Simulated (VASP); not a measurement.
# SiRuCl (P4/nmm) in VASP: single point with PBE

Aim: the single point of SiRuCl with PBE.

Everything below comes from runs of VASP 6.6.1. Logs are shortened: lines on timing, memory, paths and dates and some standing lists are left out, and cuts for length are marked.

### Step 1. The cell of the first run

The structure is tetragonal, space group P4/nmm (No. 129). The conventional cell has a = 3.978 Å, b = 3.978 Å, c = 7.235 Å, α = 90.00°, β = 90.00°, γ = 90.00°. Within 2.8 Å of Si (site symmetry 4mm) lie 1 Ru at 2.12 Å and 4 Cl at 2.63 Å. Ru (site symmetry 4mm) has 1 Si at 2.12 Å and 4 Ru at 2.85 Å within 2.9 Å. Within 3.5 Å of Cl (site symmetry -4m2) lie 4 Si at 2.63 Å and 4 Cl at 2.81 Å.

The cell was built from a structure type or drawn by symmetry, and may not be a known phase.

### Step 2. Single point, PBE, collinear spin, ferromagnetic start

File INCAR:

```
PREC = Accurate
ENCUT = 520
EDIFF = 1E-7
ISMEAR = 0
SIGMA = 0.1
LREAL = F
LASPH = T
NELM = 150
ALGO = Normal
ISIF = 2
LWAVE = F
LCHARG = F
ISPIN = 2
MAGMOM = 0 0 1 1 0 0
LORBIT = 11
LMAXMIX = 4
GGA = PE
NBANDS = 38
```

File KPOINTS:

```
regular mesh
0
Gamma
  4 4 4
```

File POSCAR:

```
SiRuCl
1.0
    3.9784387024      0.0000000000      0.0000000000
    0.0000000000      3.9784387024      0.0000000000
    0.0000000000      0.0000000000      7.2352996796
Si Ru Cl
2 2 2
Direct
    0.5000000000      0.0000000000      0.2381682832
    0.0000000000      0.5000000000      0.7618317168
    0.0000000000      0.5000000000      0.4691585051
    0.5000000000      0.0000000000      0.5308414949
    0.5000000000      0.5000000000      0.0000000000
    0.0000000000      0.0000000000      0.0000000000
```

Potentials or basis: VASP PAW PBE potentials, release 64 (Si, Ru_pv, Cl).

Run with:

```console
> cat potpaw_PBE.64/Si/POTCAR potpaw_PBE.64/Ru_pv/POTCAR potpaw_PBE.64/Cl/POTCAR > POTCAR
> mpirun -np 1 vasp_std > vasp.out
```

OUTCAR:

```text
PREC = Accurate
   ENCUT = 520
   EDIFF = 1E-7
   ISMEAR = 0
   LREAL = F
   LASPH = T
   NELM = 150
   ISIF = 2
   ISPIN = 2
   LORBIT = 11
   GGA = PE

 ion  position               nearest neighbor table
   1  0.500  0.000  0.238-   4 2.12   5 2.63   6 2.63   5 2.63   6 2.63
   2  0.000  0.500  0.762-   3 2.12   5 2.63   6 2.63   6 2.63   5 2.63
   3  0.000  0.500  0.469-   2 2.12   4 2.85   4 2.85   4 2.85   4 2.85
   4  0.500  0.000  0.531-   1 2.12   3 2.85   3 2.85   3 2.85   3 2.85
   5  0.500  0.500  0.000-   1 2.63   2 2.63   1 2.63   2 2.63
   6  0.000  0.000  0.000-   1 2.63   2 2.63   2 2.63   1 2.63

  LATTYP: Found a simple tetragonal cell.
 ALAT       =     3.9784387024
 C/A-ratio  =     1.8186279143

  Lattice vectors:

 A1 = (   3.9784387024,   0.0000000000,   0.0000000000)
 A2 = (   0.0000000000,   3.9784387024,   0.0000000000)
 A3 = (   0.0000000000,   0.0000000000,   7.2352996796)

Analysis of symmetry for initial positions (statically):
=====================================================================
 Subroutine PRICEL returns:
 Original cell was already a primitive cell.

 Routine SETGRP: Setting up the symmetry group for a
 simple tetragonal supercell.

 Subroutine GETGRP returns: Found 16 space group operations
 (whereof  8 operations were pure point group operations)
 out of a pool of 16 trial point group operations.

The static configuration has the point symmetry D_2d.
 The point group associated with its full space group is D_4h.

Analysis of symmetry for dynamics (positions and initial velocities):
=====================================================================
 Subroutine PRICEL returns:
 Original cell was already a primitive cell.

 Routine SETGRP: Setting up the symmetry group for a
 simple tetragonal supercell.

 Subroutine GETGRP returns: Found 16 space group operations
 (whereof  8 operations were pure point group operations)
 out of a pool of 16 trial point group operations.

The dynamic configuration has the point symmetry D_2d.
 The point group associated with its full space group is D_4h.

Analysis of structural, dynamic, and magnetic symmetry:
=====================================================================
 Subroutine PRICEL returns:
 Original cell was already a primitive cell.

 Routine SETGRP: Setting up the symmetry group for a
 simple tetragonal supercell.

 Subroutine GETGRP returns: Found 16 space group operations
 (whereof  8 operations were pure point group operations)
 out of a pool of 16 trial point group operations.

The overall configuration has the point symmetry D_2d.
 The point group associated with its full space group is D_4h.

 Subroutine INISYM returns: Found 16 space group operations
 (whereof  8 operations are pure point group operations),
 and found     1 'primitive' translations

----------------------------------------------------------------------------------------

                                     Primitive cell

  volume of cell :     114.5201

  direct lattice vectors                    reciprocal lattice vectors
     3.978438702  0.000000000  0.000000000     0.251354884  0.000000000  0.000000000
     0.000000000  3.978438702  0.000000000     0.000000000  0.251354884  0.000000000
     0.000000000  0.000000000  7.235299680     0.000000000  0.000000000  0.138211276

  length of vectors
     3.978438702  3.978438702  7.235299680     0.251354884  0.251354884  0.138211276

  position of ions in fractional coordinates (direct lattice)
     0.500000000  0.000000000  0.238168283
     0.000000000  0.500000000  0.761831717
     0.000000000  0.500000000  0.469158505
     0.500000000  0.000000000  0.530841495
     0.500000000  0.500000000  0.000000000
     0.000000000  0.000000000  0.000000000

  ion indices of the primitive-cell ions
   primitive index   ion index
                 1           1
                 2           2
                 3           3
                 4           4
                 5           5
                 6           6

[... 31 lines left out ...]
  0.250000  0.250000  0.000000      4.000000
  0.500000  0.250000  0.000000      4.000000
  0.500000  0.500000  0.000000      1.000000
[... 10 lines left out ...]
  0.500000  0.250000  0.500000      4.000000
  0.500000  0.500000  0.500000      1.000000
   k-points           NKPTS =     18   k-points in BZ     NKDIM =     18   number of bands    NBANDS=     38
   number of dos      NEDOS =    301   number of ions     NIONS =      6
   total plane-waves  NPLWV =  48600
   dimension x,y,z NGX =    30 NGY =   30 NGZ =   54
   dimension x,y,z NGXF=    60 NGYF=   60 NGZF=  108
   ions per type =               2   2   2
   NGX,Y,Z   is equivalent  to a cutoff of  12.54, 12.54, 12.41 a.u.
   NGXF,Y,Z  is equivalent  to a cutoff of  25.07, 25.07, 24.82 a.u.
 SYSTEM =  unknown system
   PREC   = accura    normal or accurate (medium, high low for compatibility)
   ISTART =      0    job   : 0-new  1-cont  2-samecut
   ICHARG =      2    charge: 1-file 2-atom 10-const
   ISPIN  =      2    spin polarized calculation?
   LNONCOLLINEAR =      F non collinear calculations
   LSORBIT =      F    spin-orbit coupling
   LASPH  =      T    aspherical Exc in radial PAW
   ENCUT  =  520.0 eV  38.22 Ry    6.18 a.u.   7.40  7.40 13.45*2*pi/ulx,y,z
   NELM   =    150;   NELMIN=  2; NELMDL= -5     # of ELM steps
   EDIFF  = 0.1E-06   stopping-criterion for ELM
   LREAL  =      F    real-space projection
   EDIFFG = 0.1E-05   stopping-criterion for IOM
   NSW    =      0    number of steps for IOM
   IBRION =     -1    ionic relax: 0-MD 1-quasi-New 2-CG
   NFREE  =      0    steps in history (QN), initial steepest desc. (CG)
   ISIF   =      2    stress and relaxation
   ISYM   =      2    0-nonsym 1-usesym 2-fastsym
   POTIM  = 0.5000    time-step for ionic-motion
   TEBEG  =    0.0;   TEEND  =   0.0 temperature during run
   PSTRESS=    0.0 pullay stress
   NELECT =      50.0000    total number of electrons
   NUPDOWN=      -1.0000    fix difference up-down
   EMIN   =  10.00;   EMAX   =-10.00  energy-range for DOS
   EFERMI =   0.00;   METHOD = LEGACY
   ISMEAR =     0;   SIGMA  =   0.10  broadening in eV -4-tet -1-fermi 0-gaus
   EFERMI_NEDOS =   21; number of points for ismear=-14 and -15
   IALGO  =     38    algorithm
   IMIX   =      4    mixing-type and parameters
     AMIX     =   0.40;   BMIX     =  1.00
     AMIX_MAG =   1.60;   BMIX_MAG =  1.00
  volume/ion in A,a.u.               =      19.09       128.80
  Fermi-wavevector in a.u.,A,eV,Ry     =   1.241950  2.346946 20.986177  1.542441
  Thomas-Fermi vector in A             =   2.376326
   LORBIT       =     11    0 simple, 1 ext, 2 COOP (PROOUT), +10 PAW based schemes
   GGA     = PE    functional components
   LHFCALC =     F    Hartree Fock is set to
   AEXX    =    0.0000 exact exchange contribution
   IVDW    =     0    specifies the selected vdW correction
   LEPSILON=     F    determine dielectric tensor
   LRPA    =     F    only Hartree local field effects (RPA)
 spin polarized calculation
 Gauss-broadening in eV      SIGMA  =   0.10
  energy-cutoff  :      520.00
  volume of cell :      114.52
 maximum number of plane-waves:      3114
 NGX is ok and might be reduce to    30
   NGX = 15   NGY = 15   NGZ = 27

 number of electron      49.9999986 magnetization      -0.0003024

 number of electron      49.9999986 magnetization       0.0001249

 Free energy of the ion-electron system (eV)
  ---------------------------------------------------
  ext. energy  EPLUGINS =         0.00000000
  ---------------------------------------------------
  free energy    TOTEN  =       -28.33284145 eV

  energy without entropy =      -28.30943942  energy(sigma->0) =      -28.32114044

 E-fermi :   6.6793     XC(G=0): -10.4987

 val. band max:        6.6587153807   @ k =   0.0000   0.0000   0.0000
 cond. band min:       6.6975557605   @ k =   0.2500   0.2500   0.0000
 fundamental gap:      0.0388403797
 Fermi energy:         6.6793314984

 spin component 1

 k-point     1 :       0.0000    0.0000    0.0000
  band No.  band energies     occupation
      1     -35.6391      1.00000
      2     -35.6391      1.00000
      3     -35.5613      1.00000
      4     -35.5127      1.00000
      5     -35.3758      1.00000
      6     -35.3758      1.00000
[... 709 lines left out ...]
     36      13.0321      0.00000
     37      15.8174      0.00000
 Fermi energy:         6.6793314984

 spin component 2

 k-point     1 :       0.0000    0.0000    0.0000
  band No.  band energies     occupation
      1     -35.6391      1.00000
      2     -35.6391      1.00000
      3     -35.5612      1.00000
      4     -35.5127      1.00000
      5     -35.3758      1.00000
      6     -35.3758      1.00000
[... 709 lines left out ...]
     36      13.0321      0.00000
     37      15.8174      0.00000
 [bands above 37 left out]

------------------------ aborting loop because EDIFF is reached ----------------------------------------

  FORCE on cell =-STRESS in cart. coord.  units (eV):
  Direction    XX          YY          ZZ          XY          YZ          ZX
  --------------------------------------------------------------------------------------
  -------------------------------------------------------------------------------------
  Total       -0.0452579     -0.0452579      0.3282577      0.0000000      0.0000000      0.0000000
  in kB       -0.6331741     -0.6331741      4.5924411      0.0000000      0.0000000      0.0000000
  external PRESSURE =       1.1086976 kB  Pullay stress =       0.0000000 kB

 VOLUME and BASIS-vectors are now :
 -----------------------------------------------------------------------------
  energy-cutoff  :      520.00
  volume of cell :      114.52
      direct lattice vectors                 reciprocal lattice vectors
     3.978438702  0.000000000  0.000000000     0.251354884  0.000000000  0.000000000
     0.000000000  3.978438702  0.000000000     0.000000000  0.251354884  0.000000000
     0.000000000  0.000000000  7.235299680     0.000000000  0.000000000  0.138211276

 POSITION                                       TOTAL-FORCE (eV/Angst)
 -----------------------------------------------------------------------------------
      1.98922      0.00000      1.72322         0.000000     -0.000000     -0.060119
      0.00000      1.98922      5.51208         0.000000      0.000000      0.060119
      0.00000      1.98922      3.39450         0.000000     -0.000000     -0.086341
      1.98922      0.00000      3.84080         0.000000     -0.000000      0.086341
      1.98922      1.98922      0.00000         0.000000     -0.000000      0.000000
      0.00000      0.00000      0.00000        -0.000000      0.000000      0.000000
 -----------------------------------------------------------------------------------
    total drift:                                0.000000      0.000000      0.000000

  FREE ENERGIE OF THE ION-ELECTRON SYSTEM (eV)
  ---------------------------------------------------
  free  energy   TOTEN  =       -28.3328414499 eV

  energy  without entropy=      -28.3094394209  energy(sigma->0) =      -28.32114044

 total charge

# of ion       s       p       d       tot
------------------------------------------
    1        0.889   0.630   0.000   1.519
    2        0.889   0.630   0.000   1.519
    3        0.310   6.136   6.112  12.557
    4        0.310   6.136   6.112  12.557
    5        1.631   3.473   0.000   5.104
    6        1.631   3.473   0.000   5.104
--------------------------------------------------
tot          5.659  20.478  12.223  38.360

 magnetization (x)

# of ion       s       p       d       tot
------------------------------------------
    1        0.000   0.000   0.000   0.000
    2        0.000   0.000   0.000   0.000
    3        0.000  -0.000   0.000   0.000
    4        0.000  -0.000   0.000   0.000
    5       -0.000   0.000   0.000   0.000
    6       -0.000   0.000   0.000   0.000
--------------------------------------------------
tot          0.000   0.000   0.000   0.000
```

Wall time 2.9 min (1 thread of Intel Xeon Platinum 8259CL at 2.50GHz (Skylake/Cascade Lake), shared host); peak memory 0.31 GiB.

What came out:

- Free energy: -28.3328 eV
- Pressure: 0.1 GPa
- Largest force: 0.086 eV/Å
- Band gap on the k mesh: zero (filled and empty bands overlap)
- Net moment: 0.00 μB per cell
- Valence electrons inside the program's atomic spheres: Si 1.52; Ru 12.56; Cl 5.10

Forces on the atoms (eV/Å):
```
Si   0.000  0.000 -0.060
Si   0.000  0.000  0.060
Ru   0.000  0.000 -0.086
Ru   0.000  0.000  0.086
Cl   0.000  0.000  0.000
Cl   0.000  0.000  0.000
```

Stress tensor (GPa, compression positive):
```
-0.06  0.00  0.00
 0.00 -0.06  0.00
 0.00  0.00  0.46
```

Levels at points of the mesh, in eV from the Fermi level:
Spin up:
| k point | band 22 | band 23 | band 24 | band 25 | band 26 | band 27 | band 28 | band 29 |
| --- | --- | --- | --- | --- | --- | --- | --- | --- |
| (0.00, 0.00, 0.00) | -0.71 | -0.71 | -0.39 | -0.02 | 0.34 | 0.77 | 1.77 | 2.03 |
| (0.50, 0.00, 0.00) | -1.15 | -0.61 | -0.61 | -0.49 | -0.49 | 0.80 | 0.80 | 2.39 |
| (0.50, 0.50, 0.00) | -1.25 | -1.24 | -1.24 | -0.43 | -0.43 | -0.06 | -0.06 | 3.52 |
| (0.00, 0.00, 0.50) | -1.60 | -0.70 | -0.70 | -0.40 | 0.75 | 0.84 | 0.84 | 1.77 |
| (0.50, 0.00, 0.50) | -1.40 | -0.59 | -0.59 | -0.55 | -0.55 | 0.70 | 0.70 | 2.47 |
| (0.50, 0.50, 0.50) | -0.97 | -0.43 | -0.43 | -0.22 | -0.22 | 0.69 | 0.69 | 2.19 |
Spin down:
```tsv
k point	band 21	band 22	band 23	band 24	band 25	band 26	band 27	band 28	band 29	band 30
(0.00, 0.00, 0.00)	-2.09	-0.71	-0.71	-0.39	-0.02	0.34	0.77	1.77	2.03	2.03
(0.50, 0.00, 0.00)	-1.14	-1.14	-0.61	-0.61	-0.49	-0.49	0.80	0.80	2.39	2.39
(0.50, 0.50, 0.00)	-1.25	-1.25	-1.24	-1.24	-0.43	-0.43	-0.06	-0.06	3.52	3.52
(0.00, 0.00, 0.50)	-2.35	-1.60	-0.70	-0.70	-0.40	0.75	0.84	0.84	1.77	1.90
(0.50, 0.00, 0.50)	-1.40	-1.40	-0.59	-0.59	-0.55	-0.55	0.70	0.70	2.47	2.47
(0.50, 0.50, 0.50)	-0.97	-0.97	-0.43	-0.43	-0.22	-0.22	0.69	0.69	2.19	2.19
```

Caveat: the k points lie up to 0.39 Å⁻¹ apart, too coarse for converged energies and pressures of a metal.
